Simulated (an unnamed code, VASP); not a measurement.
## Pt: VASP beside the unnamed code

Contents of INCAR:

```
PREC = Accurate
ENCUT = 600
EDIFF = 1E-6
ISMEAR = -1
SIGMA = 0.1
LREAL = F
LASPH = T
NELM = 60
ALGO = Normal
ISIF = 3
LWAVE = F
LCHARG = F
GGA = B5
ALDAX = 1.0
AGGAX = 1.0
AGGAC = 1.0
ALDAC = 0.0
IBRION = 2
NSW = 80
EDIFFG = -0.01
```

The input KPOINTS:

```
Automatic mesh
0
Gamma
  5 5 5
```

POSCAR

```
Pt
1.0
    4.9427962708      0.0000000000      0.0000000000
    0.0000000000      4.9427962708      0.0000000000
    0.0000000000      0.0000000000      4.9427962708
Pt
8
Direct
    0.0000000000      0.0000000000      0.0000000000
    0.5000000000      0.5000000000      0.5000000000
    0.2500000000      0.0000000000      0.5000000000
    0.7500000000      0.0000000000      0.5000000000
    0.5000000000      0.2500000000      0.0000000000
    0.5000000000      0.7500000000      0.0000000000
    0.0000000000      0.5000000000      0.2500000000
    0.0000000000      0.5000000000      0.7500000000
```

Input for the unnamed code:

```yaml
crystal:
  lattice:
    - [4.9427962708, 0.0, 0.0]
    - [0.0, 4.9427962708, 0.0]
    - [0.0, 0.0, 4.9427962708]
  atoms:
    - { symbol: Pt, position: [0.0, 0.0, 0.0] }
    - { symbol: Pt, position: [0.5, 0.5, 0.5] }
    - { symbol: Pt, position: [0.25, 0.0, 0.5] }
    - { symbol: Pt, position: [0.75, 0.0, 0.5] }
    - { symbol: Pt, position: [0.5, 0.25, 0.0] }
    - { symbol: Pt, position: [0.5, 0.75, 0.0] }
    - { symbol: Pt, position: [0.0, 0.5, 0.25] }
    - { symbol: Pt, position: [0.0, 0.5, 0.75] }
hamiltonian:
  xc: blyp
  pseudopotentials:
    kind: paw
    paw:
      Pt: "pseudopotentials/Pt.paw"
basis:
  ecutwfc: 420
  fft_grid_basis: typed
kpoints:
  mp_grid: { grid: [5, 5, 5], shift: [0, 0, 0] }
magnetization:
  spin_polarized: false
scf:
  occupations: { method: fermi_dirac, width: 0.1 }
relax:
  max_steps: 60
  f_tol: 0.01
  cell: {}
```

Alike in both runs: task relaxation of cell and atoms; functional BLYP; k mesh 5 × 5 × 5; occupations fermi-dirac, width 0.1 eV; no spin polarisation.

|  | VASP | unnamed code |
| --- | --- | --- |
| version | VASP 6.6.1 | unnamed code |
| potentials or method | VASP PAW PBE potentials, release 64 (Pt), cutoff 600 eV | plane waves (420 eV) with PAW, scalar-relativistic |
| valence electrons in the cell | 80 | 144 |

The unnamed code gave:

```
relaxed volume (Å³/atom)                                     : 17.29
relaxed cell length with the largest relative difference (Å) : 5.172
```

Question: Estimate VASP's values.

Answer: Relaxed volume (Å³/atom): 17.37; relaxed cell length with the largest relative difference (Å): 5.180.

VASP's potentials were made for PBE, not for BLYP. VASP's potentials hold 80 valence electrons a cell and the unnamed code's 144, so a difference there can come from the potentials and not from the codes.

Neither program's run includes spin-orbit coupling. Noted on VASP's run: the volume moved by over 15 %.

Time and hardware:

|  | VASP | unnamed code |
| --- | --- | --- |
| wall time | not given | 7 s |
| run on | 1 core | 4 threads |
| processor | Intel Xeon Platinum 8488C (Sapphire Rapids) | Arm Neoverse V2 |
| launch command | `mpirun -np 1 vasp_std > vasp.out` | `dft run input.yaml --threads 4 --pin off --max-ram 8192MiB --backend cpu --events-out ev --progress --plain --runs-dir out` |

Each time is that of a single run on a host shared with other jobs, which can slow it. The unnamed code's time covers its whole relaxation, of 5 steps. The unnamed code was a development build. These times show the scale of the cost.
